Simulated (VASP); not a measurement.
# Mg6ZrN (R-3m) in VASP: single point with PBE

Aim: the single point of Mg6ZrN with PBE.

All numbers are computed with VASP 6.6.1; they aren't measurements. Logs are shortened: lines on timing, memory, paths and dates and some standing lists are left out, and cuts for length are marked.

## (1) The cell of the first run

The structure is trigonal, space group R-3m (No. 166). The conventional cell has a = 8.578 Å, b = 8.578 Å, c = 8.137 Å, α = 90.00°, β = 90.00°, γ = 120.00°. Within 3.5 Å of Mg (site symmetry 2) lie 5 Mg at 2.66 to 2.96 Å and 1 Zr at 2.96 Å and 2 N at 3.12 Å. Zr (site symmetry -3m) has 18 Mg at 2.96 to 3.91 Å and 2 N at 4.07 Å within 4.1 Å. N (site symmetry -3m) has 12 Mg at 3.12 Å and 2 Zr at 4.07 Å within 4.1 Å.

The cell was generated, and may not be a known phase.

## (2) Single point, PBE

Input file INCAR:

```
  ALGO = Normal
  EDIFF = 1E-6
  ENCUT = 600
  GGA = PE
  GGA_COMPAT = False
  ISIF = 2
  ISMEAR = 0
  LASPH = True
  LCHARG = False
  LREAL = False
  LWAVE = False
  NBANDS = 24
  NELM = 120
  PREC = Accurate
  SIGMA = 0.2
```

Input file KPOINTS:

```
k-points
0
Gamma
  3 3 3
```

Input file POSCAR:

```
Mg6ZrN
1.0
    4.2888467497      2.4761668242      2.7124549007
   -4.2888467497      2.4761668242      2.7124549007
    0.0000000000     -4.9523336522      2.7124548971
Mg Zr N
6 1 1
Direct
    0.8450224847      0.1549775153      0.5000000000
    0.5000000000      0.8450224847      0.1549775153
    0.1549775153      0.5000000000      0.8450224847
    0.1549775153      0.8450224847      0.5000000000
    0.5000000000      0.1549775153      0.8450224847
    0.8450224847      0.5000000000      0.1549775153
    0.5000000000      0.5000000000      0.5000000000
    0.0000000000      0.0000000000      0.0000000000
```

Potentials or basis: VASP PAW PBE potentials, release 64 (Mg, Zr_sv, N).

Launch:

```bash
$ cat potpaw_PBE.64/Mg/POTCAR potpaw_PBE.64/Zr_sv/POTCAR potpaw_PBE.64/N/POTCAR > POTCAR
$ mpirun -np 1 vasp_std > vasp.out
```

OUTCAR:

```text
EDIFF = 1E-6
   ENCUT = 600
   GGA = PE
   ISIF = 2
   ISMEAR = 0
   LASPH = True
   LREAL = False
   NELM = 120
   PREC = Accurate

 ion  position               nearest neighbor table
   1  0.845  0.155  0.500-   4 2.66   3 2.72   2 2.72   7 2.96   6 2.96   5 2.96
   2  0.500  0.845  0.155-   5 2.66   1 2.72   3 2.72   6 2.96   4 2.96   7 2.96
   3  0.155  0.500  0.845-   6 2.66   1 2.72   2 2.72   5 2.96   4 2.96   7 2.96
   4  0.155  0.845  0.500-   1 2.66   5 2.72   6 2.72   7 2.96   3 2.96   2 2.96
   5  0.500  0.155  0.845-   2 2.66   4 2.72   6 2.72   3 2.96   1 2.96   7 2.96
   6  0.845  0.500  0.155-   3 2.66   4 2.72   5 2.72   2 2.96   1 2.96   7 2.96
   7  0.500  0.500  0.500-   1 2.96   4 2.96   3 2.96   2 2.96   5 2.96   6 2.96
   8  0.000  0.000  0.000-

  LATTYP: Found a trigonal (rhomboedric) cell.
 ALAT       =     5.6465051290
 COS(alpha) =    -0.1538559611

  Lattice vectors:

 A1 = (   4.2888467497,   2.4761668242,   2.7124549007)
 A2 = (  -4.2888467497,   2.4761668242,   2.7124549007)
 A3 = (   0.0000000000,  -4.9523336522,   2.7124548971)

Analysis of symmetry for initial positions (statically):
=====================================================================
 Subroutine PRICEL returns:
 Original cell was already a primitive cell.

 Routine SETGRP: Setting up the symmetry group for a
 trigonal (rhombohedral) supercell.

 Subroutine GETGRP returns: Found 12 space group operations
 (whereof 12 operations were pure point group operations)
 out of a pool of 12 trial point group operations.

The static configuration has the point symmetry D_3d.

Analysis of symmetry for dynamics (positions and initial velocities):
=====================================================================
 Subroutine PRICEL returns:
 Original cell was already a primitive cell.

 Routine SETGRP: Setting up the symmetry group for a
 trigonal (rhombohedral) supercell.

 Subroutine GETGRP returns: Found 12 space group operations
 (whereof 12 operations were pure point group operations)
 out of a pool of 12 trial point group operations.

The dynamic configuration has the point symmetry D_3d.

 Subroutine INISYM returns: Found 12 space group operations
 (whereof 12 operations are pure point group operations),
 and found     1 'primitive' translations

----------------------------------------------------------------------------------------

                                     Primitive cell

  volume of cell :     172.8360

  direct lattice vectors                    reciprocal lattice vectors
     4.288846750  2.476166824  2.712454901     0.116581456  0.067308335  0.122889908
    -4.288846750  2.476166824  2.712454901    -0.116581456  0.067308335  0.122889908
     0.000000000 -4.952333652  2.712454897     0.000000000 -0.134616670  0.122889908

  length of vectors
     5.646505129  5.646505129  5.646505129     0.182273359  0.182273359  0.182273359

  position of ions in fractional coordinates (direct lattice)
     0.845022485  0.154977515  0.500000000
     0.500000000  0.845022485  0.154977515
     0.154977515  0.500000000  0.845022485
     0.154977515  0.845022485  0.500000000
     0.500000000  0.154977515  0.845022485
     0.845022485  0.500000000  0.154977515
     0.500000000  0.500000000  0.500000000
     0.000000000  0.000000000  0.000000000

  ion indices of the primitive-cell ions
   primitive index   ion index
                 1           1
                 2           2
                 3           3
                 4           4
                 5           5
                 6           6
                 7           7
                 8           8

----------------------------------------------------------------------------------------

 KPOINTS: k-points

Automatic generation of k-mesh.
 Grid dimensions read from file:
 generate k-points for:    3    3    3

 Generating k-lattice:

  Cartesian coordinates                     Fractional coordinates (reciprocal lattice)
     0.038860485  0.022436112  0.040963303     0.333333333  0.000000000  0.000000000
    -0.038860485  0.022436112  0.040963303     0.000000000  0.333333333  0.000000000
     0.000000000 -0.044872223  0.040963303    -0.000000000 -0.000000000  0.333333333

  Length of vectors
     0.060757786  0.060757786  0.060757786

  Shift w.r.t. Gamma in fractional coordinates (k-lattice)
     0.000000000  0.000000000  0.000000000

 Subroutine IBZKPT returns following result:
 ===========================================

 Found      6 irreducible k-points:

 Following reciprocal coordinates:
            Coordinates               Weight
  0.000000  0.000000  0.000000      1.000000
  0.333333  0.000000  0.000000      6.000000
  0.333333  0.333333  0.000000      6.000000
 -0.333333  0.333333  0.000000      6.000000
  0.333333  0.333333  0.333333      2.000000
 -0.333333  0.333333  0.333333      6.000000
   k-points           NKPTS =      6   k-points in BZ     NKDIM =      6   number of bands    NBANDS=     24
   number of dos      NEDOS =    301   number of ions     NIONS =      8
   total plane-waves  NPLWV = 110592
   dimension x,y,z NGX =    48 NGY =   48 NGZ =   48
   dimension x,y,z NGXF=    96 NGYF=   96 NGZF=   96
   ions per type =               6   1   1
   NGX,Y,Z   is equivalent  to a cutoff of  14.13, 14.13, 14.13 a.u.
   NGXF,Y,Z  is equivalent  to a cutoff of  28.26, 28.26, 28.26 a.u.
 SYSTEM =  unknown system
   PREC   = accura    normal or accurate (medium, high low for compatibility)
   ISTART =      0    job   : 0-new  1-cont  2-samecut
   ICHARG =      2    charge: 1-file 2-atom 10-const
   ISPIN  =      1    spin polarized calculation?
   LNONCOLLINEAR =      F non collinear calculations
   LSORBIT =      F    spin-orbit coupling
   LASPH  =      T    aspherical Exc in radial PAW
   ENCUT  =  600.0 eV  44.10 Ry    6.64 a.u.  11.28 11.28 11.28*2*pi/ulx,y,z
   NELM   =    120;   NELMIN=  2; NELMDL= -5     # of ELM steps
   EDIFF  = 0.1E-05   stopping-criterion for ELM
   LREAL  =      F    real-space projection
   EDIFFG = 0.1E-04   stopping-criterion for IOM
   NSW    =      0    number of steps for IOM
   IBRION =     -1    ionic relax: 0-MD 1-quasi-New 2-CG
   NFREE  =      0    steps in history (QN), initial steepest desc. (CG)
   ISIF   =      2    stress and relaxation
   ISYM   =      2    0-nonsym 1-usesym 2-fastsym
   POTIM  = 0.5000    time-step for ionic-motion
   TEBEG  =    0.0;   TEEND  =   0.0 temperature during run
   PSTRESS=    0.0 pullay stress
   NELECT =      29.0000    total number of electrons
   NUPDOWN=      -1.0000    fix difference up-down
   EMIN   =  10.00;   EMAX   =-10.00  energy-range for DOS
   EFERMI =   0.00;   METHOD = LEGACY
   ISMEAR =     0;   SIGMA  =   0.20  broadening in eV -4-tet -1-fermi 0-gaus
   EFERMI_NEDOS =   21; number of points for ismear=-14 and -15
   IALGO  =     38    algorithm
   IMIX   =      4    mixing-type and parameters
     AMIX     =   0.40;   BMIX     =  1.00
     AMIX_MAG =   1.60;   BMIX_MAG =  1.00
  volume/ion in A,a.u.               =      21.60       145.79
  Fermi-wavevector in a.u.,A,eV,Ry     =   0.902948  1.706324 11.093036  0.815315
  Thomas-Fermi vector in A             =   2.026214
   LORBIT       =      0    0 simple, 1 ext, 2 COOP (PROOUT), +10 PAW based schemes
   GGA     = PE    functional components
   LHFCALC =     F    Hartree Fock is set to
   AEXX    =    0.0000 exact exchange contribution
   IVDW    =     0    specifies the selected vdW correction
   LEPSILON=     F    determine dielectric tensor
   LRPA    =     F    only Hartree local field effects (RPA)
 non-spin polarized calculation
 Gauss-broadening in eV      SIGMA  =   0.20
  energy-cutoff  :      600.00
  volume of cell :      172.84
 maximum number of plane-waves:      5780
 NGX is ok and might be reduce to    48

 number of electron      29.0000000 magnetization

 Free energy of the ion-electron system (eV)
  ---------------------------------------------------
  ext. energy  EPLUGINS =         0.00000000
  ---------------------------------------------------
  free energy    TOTEN  =       -19.56451102 eV

  energy without entropy =      -19.47650147  energy(sigma->0) =      -19.52050624

 E-fermi :   3.1512     XC(G=0):  -8.8868

 val. band max:        2.9038008325   @ k =   0.0000   0.0000   0.0000
 cond. band min:       3.1857788312   @ k =   0.3333   0.3333   0.0000
 fundamental gap:      0.2819779988
 Fermi energy:         3.1512071356

 k-point     1 :       0.0000    0.0000    0.0000
  band No.  band energies     occupation
      1     -46.2241      2.00000
      2     -24.4580      2.00000
      3     -24.1287      2.00000
      4     -24.1287      2.00000
      5      -8.8105      2.00000
      6      -2.8421      2.00000
[... 16 lines left out ...]
     23       6.7821      0.00000
     24       7.1733      0.00000

 k-point     2 :       0.3333    0.0000    0.0000
  band No.  band energies     occupation
      1     -46.2241      2.00000
      2     -24.4581      2.00000
      3     -24.1292      2.00000
      4     -24.1286      2.00000
      5      -8.7923      2.00000
      6      -2.5116      2.00000
[... 16 lines left out ...]
     23       6.4577      0.00000
     24       6.7189      0.00000

 k-point     3 :       0.3333    0.3333    0.0000
  band No.  band energies     occupation
      1     -46.2241      2.00000
      2     -24.4582      2.00000
      3     -24.1294      2.00000
      4     -24.1288      2.00000
      5      -8.7772      2.00000
      6      -1.8924      2.00000
[... 16 lines left out ...]
     23       6.5065      0.00000
     24       6.6324      0.00000

 k-point     4 :      -0.3333    0.3333    0.0000
  band No.  band energies     occupation
      1     -46.2241      2.00000
      2     -24.4582      2.00000
      3     -24.1294      2.00000
      4     -24.1288      2.00000
      5      -8.7790      2.00000
      6      -2.2718      2.00000
[... 16 lines left out ...]
     23       6.6640      0.00000
     24       6.7832      0.00000

 k-point     5 :       0.3333    0.3333    0.3333
  band No.  band energies     occupation
      1     -46.2240      2.00000
      2     -24.4583      2.00000
      3     -24.1293      2.00000
      4     -24.1293      2.00000
      5      -8.7645      2.00000
      6      -1.2282      2.00000
[... 16 lines left out ...]
     23       6.9825      0.00000
     24       6.9825      0.00000

 k-point     6 :      -0.3333    0.3333    0.3333
  band No.  band energies     occupation
      1     -46.2240      2.00000
      2     -24.4583      2.00000
      3     -24.1293      2.00000
      4     -24.1293      2.00000
      5      -8.7656      2.00000
      6      -1.8335      2.00000
[... 16 lines left out ...]
     23       6.7582      0.00000
     24       7.2343      0.00000

------------------------ aborting loop because EDIFF is reached ----------------------------------------

  FORCE on cell =-STRESS in cart. coord.  units (eV):
  Direction    XX          YY          ZZ          XY          YZ          ZX
  --------------------------------------------------------------------------------------
  -------------------------------------------------------------------------------------
  Total       -0.1481253     -0.1481253     -0.3661963      0.0000000      0.0000000      0.0000000
  in kB       -1.3731109     -1.3731109     -3.3946135      0.0000000      0.0000000      0.0000000
  external PRESSURE =      -2.0469451 kB  Pullay stress =       0.0000000 kB

 VOLUME and BASIS-vectors are now :
 -----------------------------------------------------------------------------
  energy-cutoff  :      600.00
  volume of cell :      172.84
      direct lattice vectors                 reciprocal lattice vectors
     4.288846750  2.476166824  2.712454901     0.116581456  0.067308335  0.122889908
    -4.288846750  2.476166824  2.712454901    -0.116581456  0.067308335  0.122889908
     0.000000000 -4.952333652  2.712454897     0.000000000 -0.134616670  0.122889908

 POSITION                                       TOTAL-FORCE (eV/Angst)
 -----------------------------------------------------------------------------------
      2.95950     -0.00000      4.06868        -0.005549     -0.000000      0.000000
     -1.47975      2.56300      4.06868         0.002775     -0.004806     -0.000000
     -1.47975     -2.56300      4.06868         0.002775      0.004806      0.000000
     -2.95950     -0.00000      4.06868         0.005549     -0.000000      0.000000
      1.47975     -2.56300      4.06868        -0.002775      0.004806      0.000000
      1.47975      2.56300      4.06868        -0.002775     -0.004806     -0.000000
      0.00000     -0.00000      4.06868         0.000000     -0.000000     -0.000000
      0.00000      0.00000      0.00000         0.000000      0.000000     -0.000000
 -----------------------------------------------------------------------------------
    total drift:                                0.000000      0.000000     -0.000000

  FREE ENERGIE OF THE ION-ELECTRON SYSTEM (eV)
  ---------------------------------------------------
  free  energy   TOTEN  =       -19.5645110150 eV

  energy  without entropy=      -19.4765014741  energy(sigma->0) =      -19.52050624
```

Wall time 64 s (1 thread of Intel Xeon (Emerald Rapids), shared host); peak memory 0.33 GiB.

What came out:

| Quantity | Value |
| --- | --- |
| Free energy | -19.5645 eV |
| Pressure | -0.2 GPa |
| Largest force | 0.006 eV/Å |
| Band gap on the k mesh | zero (an odd number of electrons rules out a gap without spin polarisation) |

Forces on the atoms (eV/Å):
```
Mg  -0.006  0.000  0.000
Mg   0.003 -0.005  0.000
Mg   0.003  0.005  0.000
Mg   0.006  0.000  0.000
Mg  -0.003  0.005  0.000
Mg  -0.003 -0.005  0.000
Zr   0.000  0.000  0.000
N    0.000  0.000  0.000
```

Caveat: the k points lie up to 0.38 Å⁻¹ apart, too coarse for converged energies and pressures of a metal.

The gap in the log of VASP goes by the Fermi energy; the results here count the filled bands.